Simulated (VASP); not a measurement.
Set up this calculation in VASP 6.6.1, as the native input.

* Task: single point
* Functional: PBEsol
* Potentials or basis: VASP PAW PBE potentials, release 64 (Li_sv, O, Nb_sv)
* Cutoff: 520 eV
* k mesh: 5 × 5 × 1
* Occupations: gaussian, width 0.05 eV
* Spin: no spin polarisation
* Dipole correction: yes
* Further INCAR settings: LREAL = Auto; ALGO = Normal; EDIFF = 1e-07; NBANDS = 123

The structure of LiNbO3 lies in POSCAR:

```
LiNbO3
1.0
    5.1345591914      0.0000000000      0.0000000000
    0.0000000000      5.4795592023      0.0000000000
    0.0000000000      0.0000000000     25.2233865013
Li O Nb
6 18 6
Direct
    0.5000000000      0.9631367677      0.2973431026
    0.0000000000      0.4631367677      0.2973431026
    0.0000000000      0.5241159777      0.4456079549
    0.5000000000      0.0241159777      0.4456079549
    0.5000000000      0.0850951878      0.5938728072
    0.0000000000      0.5850951878      0.5938728072
    0.6252935177      0.5771904961      0.3110382614
    0.8747064823      0.0771904961      0.3110382614
    0.1793274671      0.4056395969      0.3689739431
    0.3206725329      0.9056395969      0.3689739431
    0.6953790152      0.2956266786      0.4061271928
    0.8046209848      0.7956266786      0.4061271928
    0.1252935177      0.1381697061      0.4593031137
    0.3747064823      0.6381697061      0.4593031137
    0.6793274671      0.9666188069      0.5172387953
    0.8206725329      0.4666188069      0.5172387953
    0.1953790152      0.8566058886      0.5543920451
    0.3046209848      0.3566058886      0.5543920451
    0.6252935177      0.6991489161      0.6075679660
    0.8747064823      0.1991489161      0.6075679660
    0.1793274671      0.5275980169      0.6655036476
    0.3206725329      0.0275980169      0.6655036476
    0.6953790152      0.4175850986      0.7026568974
    0.8046209848      0.9175850986      0.7026568974
    0.5000000000      0.5624383827      0.3810915536
    0.0000000000      0.0624383827      0.3810915536
    0.0000000000      0.1234175927      0.5293564059
    0.5000000000      0.6234175927      0.5293564059
    0.5000000000      0.6843968027      0.6776212582
    0.0000000000      0.1843968027      0.6776212582
```

These files were run (other wordings do the same):

INCAR

```
SYSTEM = LiNbO3
PREC = Accurate
ENCUT = 520
EDIFF = 1E-7
ISMEAR = 0
SIGMA = 0.05
LREAL = Auto
LASPH = .TRUE.
NELM = 80
ALGO = Normal
ISIF = 2
LWAVE = .FALSE.
LCHARG = .TRUE.
LDIPOL = .TRUE.
IDIPOL = 3
DIPOL = 0.5 0.5 0.501
GGA = PS
LELF = .TRUE.
LVHAR = .TRUE.
LVACPOTAV = .TRUE.
NBANDS = 123
LUSENCCL = .FALSE.
```

KPOINTS

```
regular mesh
0
G
  5 5 1
  0 0 0
```

Potentials or basis: VASP PAW PBE potentials, release 64 (Li_sv, O, Nb_sv).

Command:

```console
$ cat potpaw_PBE.64/Li_sv/POTCAR potpaw_PBE.64/O/POTCAR potpaw_PBE.64/Nb_sv/POTCAR > POTCAR
$ mpirun -np 1 vasp_std > vasp.out
```

Results of the run:

```yaml
Largest_force: 3.085 eV/Å
Band_gap_on_the_k_mesh: 1.54 eV (least direct gap 1.59 eV)
```

Caveat: the PAW data sets were made with another functional, which shifts forces and pressure a little.

Wall time 7.3 min on 1 × NVIDIA H100 80GB with 1 thread of Intel(R) Xeon(R) Platinum 8481C CPU @ 2.70GHz (Sapphire Rapids), with other jobs on the host, peak memory 1.8 GiB.
